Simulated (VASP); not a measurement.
# Nb3C5 (I4/mmm) in VASP: single point with PBE

Aim: the single point of Nb3C5 with PBE.

Program: VASP 6.6.1. These are calculated values, not measurements. Logs are shortened: lines on timing, memory, paths and dates and some standing lists are left out, and cuts for length are marked.

## Step 1: The cell of the first run

The structure is tetragonal, space group I4/mmm (No. 139). Conventional cell: a = 3.235 Å, b = 3.235 Å, c = 15.976 Å, α = 90.00°, β = 90.00°, γ = 90.00°. Nb (site symmetry 4/mmm) has 6 C at 2.20 to 2.29 Å within 2.9 Å. Nb (site symmetry 4mm) has 10 C at 2.16 to 2.63 Å within 2.9 Å. C (site symmetry 4mm) has 1 C at 1.37 Å within 1.8 Å. Within 1.8 Å of C (site symmetry 4mm) lie 1 C at 1.37 Å. C (site symmetry 4/mmm) has 6 Nb at 2.27 to 2.29 Å within 3.0 Å.

## Step 2: Single point, PBE

INCAR

```
PREC     = Accurate       # precision mode
ENCUT    = 520            # plane-wave cutoff, eV
EDIFF    = 1E-7           # SCF threshold, eV
ISMEAR   = 0              # smearing method
SIGMA    = 0.1            # smearing width, eV
LREAL    = F              # projectors in reciprocal space
LASPH    = T              # aspherical terms in the spheres
NELM     = 100            # most SCF steps
ALGO     = Normal         # electronic algorithm
ISIF     = 2              # what is computed and relaxed
LWAVE    = F              # write WAVECAR
LCHARG   = F              # write CHGCAR
GGA      = PE             # functional
NBANDS   = 40             # bands
```

KPOINTS

```
regular mesh
0
Gamma
  14 14 14
```

POSCAR

```
Nb3C5
1.0
   -1.6175102861      1.6175102861      7.9882141383
    1.6175102861     -1.6175102861      7.9882141383
    1.6175102861      1.6175102861     -7.9882141383
Nb C
3 5
Direct
    0.0000000000      0.0000000000      0.0000000000
    0.6418443613      0.6418443613      0.0000000000
    0.3581556387      0.3581556387      0.0000000000
    0.1374497888      0.1374497888      0.0000000000
    0.2230307481      0.2230307481      0.0000000000
    0.8625502112      0.8625502112      0.0000000000
    0.7769692519      0.7769692519      0.0000000000
    0.5000000000      0.5000000000      0.0000000000
```

Potentials or basis: VASP PAW PBE potentials, release 64 (Nb_sv, C).

Started as:

```console
> cat potpaw_PBE.64/Nb_sv/POTCAR potpaw_PBE.64/C/POTCAR > POTCAR
> mpirun -np 1 vasp_std > vasp.out
```

OUTCAR:

```text
PREC = Accurate
   ENCUT = 520
   EDIFF = 1E-7
   ISMEAR = 0
   LREAL = F
   LASPH = T
   NELM = 100
   ISIF = 2
   GGA = PE

 ion  position               nearest neighbor table
   1  0.000  0.000  0.000-   4 2.20   6 2.20   8 2.29   8 2.29   8 2.29   8 2.29
   2  0.642  0.642  0.000-   7 2.16   8 2.27   4 2.29   4 2.29   4 2.29   4 2.29
   3  0.358  0.358  0.000-   5 2.16   8 2.27   6 2.29   6 2.29   6 2.29   6 2.29
   4  0.137  0.137  0.000-   5 1.37   1 2.20   2 2.29   2 2.29   2 2.29   2 2.29
   5  0.223  0.223  0.000-   4 1.37   3 2.16
   6  0.863  0.863  0.000-   7 1.37   1 2.20   3 2.29   3 2.29   3 2.29   3 2.29
   7  0.777  0.777  0.000-   6 1.37   2 2.16
   8  0.500  0.500  0.000-   2 2.27   3 2.27   1 2.29   1 2.29   1 2.29   1 2.29

  LATTYP: Found a body centered tetragonal cell.
 ALAT       =     3.2350205722
 C/A-ratio  =     4.9385862995

  Lattice vectors:

 A1 = (  -1.6175102861,   1.6175102861,   7.9882141383)
 A2 = (   1.6175102861,  -1.6175102861,   7.9882141383)
 A3 = (   1.6175102861,   1.6175102861,  -7.9882141383)

Analysis of symmetry for initial positions (statically):
=====================================================================
 Subroutine PRICEL returns:
 Original cell was already a primitive cell.

 Routine SETGRP: Setting up the symmetry group for a
 body centered tetragonal supercell.

 Subroutine GETGRP returns: Found 16 space group operations
 (whereof 16 operations were pure point group operations)
 out of a pool of 16 trial point group operations.

The static configuration has the point symmetry D_4h.

Analysis of symmetry for dynamics (positions and initial velocities):
=====================================================================
 Subroutine PRICEL returns:
 Original cell was already a primitive cell.

 Routine SETGRP: Setting up the symmetry group for a
 body centered tetragonal supercell.

 Subroutine GETGRP returns: Found 16 space group operations
 (whereof 16 operations were pure point group operations)
 out of a pool of 16 trial point group operations.

The dynamic configuration has the point symmetry D_4h.

 Subroutine INISYM returns: Found 16 space group operations
 (whereof 16 operations are pure point group operations),
 and found     1 'primitive' translations

----------------------------------------------------------------------------------------

                                     Primitive cell

  volume of cell :      83.5995

  direct lattice vectors                    reciprocal lattice vectors
    -1.617510286  1.617510286  7.988214138     0.000000000  0.309117045  0.062592213
     1.617510286 -1.617510286  7.988214138     0.309117045  0.000000000  0.062592213
     1.617510286  1.617510286 -7.988214138     0.309117045  0.309117045  0.000000000

  length of vectors
     8.309286622  8.309286622  8.309286622     0.315390445  0.315390445  0.437157517

  position of ions in fractional coordinates (direct lattice)
     0.000000000  0.000000000  0.000000000
     0.641844361  0.641844361  0.000000000
     0.358155639  0.358155639  0.000000000
     0.137449789  0.137449789  0.000000000
     0.223030748  0.223030748  0.000000000
     0.862550211  0.862550211  0.000000000
     0.776969252  0.776969252  0.000000000
     0.500000000  0.500000000  0.000000000

  ion indices of the primitive-cell ions
   primitive index   ion index
                 1           1
                 2           2
                 3           3
                 4           4
                 5           5
                 6           6
                 7           7
                 8           8

----------------------------------------------------------------------------------------

 KPOINTS: regular mesh

Automatic generation of k-mesh.
 Grid dimensions read from file:
 generate k-points for:   14   14   14

 Generating k-lattice:

  Cartesian coordinates                     Fractional coordinates (reciprocal lattice)
     0.000000000  0.022079789  0.004470872     0.071428571  0.000000000  0.000000000
     0.022079789  0.000000000  0.004470872     0.000000000  0.071428571  0.000000000
     0.022079789  0.022079789  0.000000000     0.000000000  0.000000000  0.071428571

  Length of vectors
     0.022527889  0.022527889  0.031225537

  Shift w.r.t. Gamma in fractional coordinates (k-lattice)
     0.000000000  0.000000000  0.000000000

 Subroutine IBZKPT returns following result:
 ===========================================

 Found    244 irreducible k-points:

 Following reciprocal coordinates:
            Coordinates               Weight
  0.000000  0.000000  0.000000      1.000000
  0.071429  0.000000  0.000000      8.000000
  0.142857 -0.000000  0.000000      8.000000
  0.214286  0.000000 -0.000000      8.000000
  0.285714  0.000000 -0.000000      8.000000
  0.357143  0.000000  0.000000      8.000000
[... 16 lines left out ...]
  0.214286  0.142857  0.000000     16.000000
  0.285714  0.142857 -0.000000     16.000000
 [... further k-points ...]
   k-points           NKPTS =    244   k-points in BZ     NKDIM =    244   number of bands    NBANDS=     40
   number of dos      NEDOS =    301   number of ions     NIONS =      8
   total plane-waves  NPLWV = 262144
   dimension x,y,z NGX =    64 NGY =   64 NGZ =   64
   dimension x,y,z NGXF=   128 NGYF=  128 NGZF=  128
   ions per type =               3   5
   NGX,Y,Z   is equivalent  to a cutoff of  12.80, 12.80, 12.80 a.u.
   NGXF,Y,Z  is equivalent  to a cutoff of  25.61, 25.61, 25.61 a.u.
 SYSTEM =  unknown system
   PREC   = accura    normal or accurate (medium, high low for compatibility)
   ISTART =      0    job   : 0-new  1-cont  2-samecut
   ICHARG =      2    charge: 1-file 2-atom 10-const
   ISPIN  =      1    spin polarized calculation?
   LNONCOLLINEAR =      F non collinear calculations
   LSORBIT =      F    spin-orbit coupling
   LASPH  =      T    aspherical Exc in radial PAW
   ENCUT  =  520.0 eV  38.22 Ry    6.18 a.u.  15.45 15.45 15.45*2*pi/ulx,y,z
   NELM   =    100;   NELMIN=  2; NELMDL= -5     # of ELM steps
   EDIFF  = 0.1E-06   stopping-criterion for ELM
   LREAL  =      F    real-space projection
   EDIFFG = 0.1E-05   stopping-criterion for IOM
   NSW    =      0    number of steps for IOM
   IBRION =     -1    ionic relax: 0-MD 1-quasi-New 2-CG
   NFREE  =      0    steps in history (QN), initial steepest desc. (CG)
   ISIF   =      2    stress and relaxation
   ISYM   =      2    0-nonsym 1-usesym 2-fastsym
   POTIM  = 0.5000    time-step for ionic-motion
   TEBEG  =    0.0;   TEEND  =   0.0 temperature during run
   PSTRESS=    0.0 pullay stress
   NELECT =      59.0000    total number of electrons
   NUPDOWN=      -1.0000    fix difference up-down
   EMIN   =  10.00;   EMAX   =-10.00  energy-range for DOS
   EFERMI =   0.00;   METHOD = LEGACY
   ISMEAR =     0;   SIGMA  =   0.10  broadening in eV -4-tet -1-fermi 0-gaus
   EFERMI_NEDOS =   21; number of points for ismear=-14 and -15
   IALGO  =     38    algorithm
   IMIX   =      4    mixing-type and parameters
     AMIX     =   0.40;   BMIX     =  1.00
     AMIX_MAG =   1.60;   BMIX_MAG =  1.00
  volume/ion in A,a.u.               =      10.45        70.52
  Fermi-wavevector in a.u.,A,eV,Ry     =   1.457553  2.754375 28.905028  2.124460
  Thomas-Fermi vector in A             =   2.574341
   LORBIT       =      0    0 simple, 1 ext, 2 COOP (PROOUT), +10 PAW based schemes
   GGA     = PE    functional components
   LHFCALC =     F    Hartree Fock is set to
   AEXX    =    0.0000 exact exchange contribution
   IVDW    =     0    specifies the selected vdW correction
   LEPSILON=     F    determine dielectric tensor
   LRPA    =     F    only Hartree local field effects (RPA)
 non-spin polarized calculation
 Gauss-broadening in eV      SIGMA  =   0.10
  energy-cutoff  :      520.00
  volume of cell :       83.60
 maximum number of plane-waves:      2278
 NGX is ok and might be reduce to    64
   NGX = 31   NGY = 31   NGZ = 31

 number of electron      59.0000002 magnetization

 Free energy of the ion-electron system (eV)
  ---------------------------------------------------
  ext. energy  EPLUGINS =         0.00000000
  ---------------------------------------------------
  free energy    TOTEN  =       -74.88207588 eV

  energy without entropy =      -74.86727223  energy(sigma->0) =      -74.87467405

 E-fermi :  11.4636     XC(G=0): -12.7615

 val. band max:       11.4634768962   @ k =   0.5000   0.2857   0.0000
 cond. band min:      11.4695003208   @ k =   0.2143   0.2143  -0.0000
 fundamental gap:      0.0060234246
 Fermi energy:        11.4635969531

 k-point     1 :       0.0000    0.0000    0.0000
  band No.  band energies     occupation
      1     -44.4983      2.00000
      2     -44.4125      2.00000
      3     -44.3960      2.00000
      4     -20.8263      2.00000
      5     -20.5023      2.00000
      6     -20.4801      2.00000
[... 32 lines left out ...]
     39      13.8371      0.00000
     40      15.4627      0.00000

 k-point     2 :       0.0714    0.0000    0.0000
  band No.  band energies     occupation
      1     -44.4962      2.00000
      2     -44.4112      2.00000
      3     -44.3953      2.00000
      4     -20.8253      2.00000
      5     -20.5311      2.00000
      6     -20.4758      2.00000
[... 32 lines left out ...]
     39      13.9640      0.00000
     40      15.3495      0.00000

 k-point     3 :       0.1429   -0.0000    0.0000
  band No.  band energies     occupation
      1     -44.4905      2.00000
      2     -44.4075      2.00000
      3     -44.3936      2.00000
      4     -20.8256      2.00000
      5     -20.5861      2.00000
      6     -20.4932      2.00000
[... 853 lines left out ...]
  band No.  band energies     occupation
      1     -44.4751      2.00000
      2     -44.3975      2.00000
      3     -44.3880      2.00000
      4     -20.8227      2.00000
      5     -20.6301      2.00000
      6     -20.5636      2.00000
[... 32 lines left out ...]
     39      15.1571      0.00000
     40      15.2807      0.00000

 k-point    24 :       0.2857    0.1429   -0.0000
  band No.  band energies     occupation
      1     -44.4660      2.00000
      2     -44.3916      2.00000
      3     -44.3851      2.00000
      4     -20.8448      2.00000
      5     -20.6989      2.00000
      6     -20.6292      2.00000
[... 32 lines left out ...]
     39      15.1389      0.00000
     40      15.5974      0.00000

 [... further k-points ...]

------------------------ aborting loop because EDIFF is reached ----------------------------------------

  FORCE on cell =-STRESS in cart. coord.  units (eV):
  Direction    XX          YY          ZZ          XY          YZ          ZX
  --------------------------------------------------------------------------------------
  -------------------------------------------------------------------------------------
  Total       -0.1721657     -0.1721657     -0.0343924      0.0000000     -0.0000000      0.0000000
  in kB       -3.2995395     -3.2995395     -0.6591268      0.0000000     -0.0000000      0.0000000
  external PRESSURE =      -2.4194019 kB  Pullay stress =       0.0000000 kB

 VOLUME and BASIS-vectors are now :
 -----------------------------------------------------------------------------
  energy-cutoff  :      520.00
  volume of cell :       83.60
      direct lattice vectors                 reciprocal lattice vectors
    -1.617510286  1.617510286  7.988214138     0.000000000  0.309117045  0.062592213
     1.617510286 -1.617510286  7.988214138     0.309117045  0.000000000  0.062592213
     1.617510286  1.617510286 -7.988214138     0.309117045  0.309117045  0.000000000

 POSITION                                       TOTAL-FORCE (eV/Angst)
 -----------------------------------------------------------------------------------
      0.00000      0.00000      0.00000        -0.000000     -0.000000      0.000000
      0.00000      0.00000     10.25438        -0.000000     -0.000000      0.000456
      0.00000      0.00000      5.72205        -0.000000     -0.000000     -0.000456
      0.00000      0.00000      2.19596         0.000000      0.000000     -0.093794
      0.00000      0.00000      3.56323         0.000000      0.000000      0.103150
      0.00000      0.00000     13.78047        -0.000000     -0.000000      0.093794
      0.00000      0.00000     12.41319         0.000000      0.000000     -0.103150
      0.00000      0.00000      7.98821        -0.000000     -0.000000     -0.000000
 -----------------------------------------------------------------------------------
    total drift:                               -0.000000      0.000000      0.000000

  FREE ENERGIE OF THE ION-ELECTRON SYSTEM (eV)
  ---------------------------------------------------
  free  energy   TOTEN  =       -74.8820758833 eV

  energy  without entropy=      -74.8672722264  energy(sigma->0) =      -74.87467405
```

Run time: 33 min. Hardware: 1 thread of Intel Xeon 6975P-C (Granite Rapids), shared host; peak memory 0.97 GiB.

Results:

```yaml
Free_energy: -74.8821 eV
Pressure: -0.2 GPa
Largest_force: 0.103 eV/Å
Band_gap_on_the_k_mesh: zero (an odd number of electrons rules out a gap without spin polarisation)
```

Forces in eV/Å, atoms in the order of the input:
```
Nb   0.000  0.000  0.000
Nb   0.000  0.000  0.000
Nb   0.000  0.000  0.000
C    0.000  0.000 -0.094
C    0.000  0.000  0.103
C    0.000  0.000  0.094
C    0.000  0.000 -0.103
C    0.000  0.000  0.000
```

Levels at points of the mesh, in eV from the Fermi level:
```
           k point  band 26  band 27  band 28  band 29  band 30  band 31  band 32  band 33
(0.00, 0.00, 0.00)    -2.17    -2.17    -2.13    -1.81    -1.63    -1.63     0.18     0.62
(0.50, 0.00, 0.00)    -4.62    -0.46    -0.32    -0.06     0.45     1.20     1.43     1.56
(0.50, 0.50, 0.00)    -3.65    -3.12    -2.29    -0.92     0.38     1.25     1.60     2.15
(0.50, 0.50, 0.50)    -2.59    -1.99    -1.99    -1.96    -0.85    -0.85     0.23     0.41
```
